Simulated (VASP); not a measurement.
# GaAs: relaxation of cell and atoms with PBE

GaAs:

```
Ga As
1.0
     0.00000    2.87400    2.93206
     2.87400    0.00000    2.93206
     2.87400    2.87400    0.00000
Ga As
1 1
Direct
  0.00000 0.00000 0.00000
  0.25000 0.25000 0.25000
```

- Program: VASP 6.6.1
- Task: relaxation of cell and atoms
- Functional: PBE
- Potentials or basis: VASP PAW PBE potentials, release 64 (Ga_d, As)
- Cutoff: 500 eV
- k mesh: 6 × 6 × 6
- Occupations: fermi-dirac, width 0.1 eV
- Spin: no spin polarisation
- Dipole correction: no
- Further INCAR settings: ALGO = Normal; EDIFF = 1e-07; IBRION = 2; EDIFFG = -0.01; NSW = 80; ISIF = 3

The relaxed volume is 23.80 Å³/atom. The relaxed cell is a = 4.068 Å, b = 4.068 Å, c = 4.068 Å, α = 60.01°, β = 60.01°, γ = 59.99° and the space group after relaxing (to 0.1 Å) is F-43m (No. 216). The energy gained by relaxing is 2.4 meV/atom, the ionic steps are 5 and the pressure after relaxing is 0.0 GPa. The band gap on the k mesh is 0.13 eV.

The path:
```tsv
step	energy change (eV)	largest force (eV/Å)	pressure (GPa)	volume (Å³)
1	0.0000	0.0000	-0.97	48.44
2	-0.0040	0.0000	0.23	47.42
3	-0.0040	0.0000	0.19	47.45
4	-0.0046	0.0000	0.09	47.53
5	-0.0049	0.0000	0.00	47.60
```

Final structure:
```
CELL_PARAMETERS angstrom
0.00000 2.87623 2.87711
2.87623 0.00000 2.87711
2.87623 2.87623 0.00000
ATOMIC_POSITIONS crystal
Ga 0.00000 0.00000 0.00000
As 0.25000 0.25000 0.25000
```

Levels at points of the mesh, in eV from the valence-band top:
| k point | band 5 | band 6 | band 7 | band 8 | band 9 | band 10 | band 11 | band 12 | band 13 |
| --- | --- | --- | --- | --- | --- | --- | --- | --- | --- |
| (0.00, 0.00, 0.00) | -14.66 | -12.36 | 0.00 | 0.00 | 0.00 | 0.13 | 3.71 | 3.71 | 3.71 |
| (0.50, 0.00, 0.00) | -14.66 | -10.75 | -6.37 | -1.07 | -1.07 | 0.85 | 4.61 | 4.61 | 7.69 |
| (0.50, 0.50, 0.00) | -14.65 | -10.08 | -6.59 | -2.50 | -2.50 | 1.55 | 1.67 | 9.75 | 9.75 |
| (0.50, 0.00, 0.50) | -14.65 | -10.08 | -6.59 | -2.50 | -2.50 | 1.55 | 1.67 | 9.75 | 9.75 |

Wall time 79 s on 1 thread of Intel Xeon 8481C, on a shared host, peak memory 0.18 GiB.

Caveat: the smearing spreads over this small gap; semilocal functionals underestimate gaps, and a narrow one can read as zero.
